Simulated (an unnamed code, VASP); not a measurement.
**Two plane-wave programs on ZrHSe2**

INCAR

```
SYSTEM = ZrHSe2
ALGO = Normal
DIPOL = 0.5 0.5 0.329
EDIFF = 1E-6
ENCUT = 400
GGA = PE
GGA_COMPAT = .False.
IDIPOL = 3
ISIF = 2
ISMEAR = 0
ISPIN = 2
IVDW = 12
LASPH = .True.
LCHARG = .False.
LDIPOL = .True.
LMAXMIX = 4
LORBIT = 11
LREAL = .False.
LWAVE = .False.
MAGMOM = 0 0 0 1
NBANDS = 24
NELM = 200
NELMDL = -8
PREC = Accurate
SIGMA = 0.05
```

The input KPOINTS:

```
k-points
0
Gamma
  9 9 1
  0 0 0
```

POSCAR

```
ZrHSe2
1.0
    3.7545231123      0.0000000000      0.0000000000
   -1.8772615562      3.2515123944      0.0000000000
    0.0000000000      0.0000000000     20.1876597589
Se Zr H
2 1 1
Direct
    0.6666666667      0.3333333333      0.1981408468
    0.3333333333      0.6666666667      0.3560422478
    0.0000000000      0.0000000000      0.2770915473
    0.8333333333      0.6666666667      0.4833477419
```

Input for the unnamed code:

```yaml
crystal:
  lattice:
    - [3.7545231123, 0.0, 0.0]
    - [-1.8772615562, 3.2515123944, 0.0]
    - [0.0, 0.0, 20.1876597589]
  atoms:
    - { symbol: Se, position: [0.6666666667, 0.3333333333, 0.1981408468] }
    - { symbol: Zr, position: [0.0, 0.0, 0.2770915473] }
    - { symbol: Se, position: [0.3333333333, 0.6666666667, 0.3560422478] }
    - { symbol: H, position: [0.8333333333, 0.6666666667, 0.4833477419], spin: 1.0 }
basis:
  ecutwfc: 420
kpoints:
  mp_grid: { grid: [9, 9, 1] }
hamiltonian:
  xc: pbe
  dispersion: d3bj
scf:
  occupations: { method: gaussian, width: 0.05 }
output:
  forces: true
  eigenvalues: true
  populations: true
magnetization:
  spin_polarized: true
efield:
  axis: 3
  dipole_correction: true
  ramp_width: 0.04
```

Alike in both runs: task single point; functional PBE; dispersion D3(BJ); k mesh 9 × 9 × 1; occupations gaussian, width 0.05 eV; collinear spin.

```csv
,VASP,unnamed code
version,VASP 6.6.1,unnamed code
potentials or method,"VASP PAW PBE potentials, release 64 (Se, Zr_sv, H)","scalar-relativistic, plane waves, PAW"
plane-wave cutoff (eV),400,420
valence electrons in the cell,25,45
```

The unnamed code gave:

* gap on the k mesh at the Fermi level (eV): 0.40
* least direct gap on the mesh (eV): 1.10
* rms of the force components (eV/Å): 0.014
* net moment per atom (μB): 0.25
* size of the moment on the site where the two differ most (μB): 0.88

Q: Estimate VASP's values.

A: gap on the k mesh at the Fermi level (eV): 0.40; least direct gap on the mesh (eV): 1.09; rms of the force components (eV/Å): 0.019; net moment per atom (μB): 0.25; size of the moment on the site where the two differ most (μB): 0.38.

Site moments also hang on the region over which each program counts them. VASP's potentials hold 25 valence electrons a cell and the unnamed code's 45, so a difference there can come from the potentials and not from the codes. The unnamed code's warnings: stability check not made.

Time and hardware:

|  | unnamed code | VASP |
| --- | --- | --- |
| wall time | 61 s | not given |
| run on | 1 thread | 1 core |
| processor | Intel Xeon Platinum 8175M (Skylake/Cascade Lake) | virtual AMD Turin |
| launch command | `dft run input.yaml --threads 1 --pin off --max-ram 3072MiB --backend cpu --events-out ev --progress --plain --runs-dir out` | `mpirun -np 1 vasp_std > vasp.out` |

Each run was timed once on a host shared with other jobs, which can slow it. A run may also have computed things that aren't shown. The unnamed code was a development build. These times show the scale of the cost.
